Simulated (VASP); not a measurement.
A run of VASP 6.6.1:

The input INCAR:

```
PREC = Accurate ; ENCUT = 500
EDIFF = 1E-6 ; ISMEAR = -1
SIGMA = 0.1 ; LREAL = F
LASPH = T ; NELM = 120
ALGO = Normal ; ISIF = 2
LWAVE = F ; LCHARG = T
LELF = T ; LVHAR = T
NBANDS = 17 ; GGA_COMPAT = F
```

The input KPOINTS:

```
Automatic mesh
0
Gamma
  16 16 9
```

The input POSCAR:

```
Hf
1.0
    2.2874821999      0.0000000000      0.0000000000
   -1.1437410999      1.9810176958      0.0000000000
    0.0000000000      0.0000000000      3.9527417086
Hf
2
Direct
    0.3333333333      0.6666666667      0.2500000000
    0.6666666667      0.3333333333      0.7500000000
```

Potentials or basis: VASP PAW LDA potentials, release 64 (Hf_pv).

Command:

```console
$ cat potpaw_LDA.64/Hf_pv/POTCAR > POTCAR
$ mpirun -np 1 vasp_std > vasp.out
```

Hardware: 1 thread of Intel Xeon 8481C, with other jobs on the host.

Q: Estimate the wall time of this run.

A: It took 38 s on 1 thread of Intel Xeon 8481C (shared host), peak memory 0.15 GiB. Counts: scf iterations 11, k points 150.
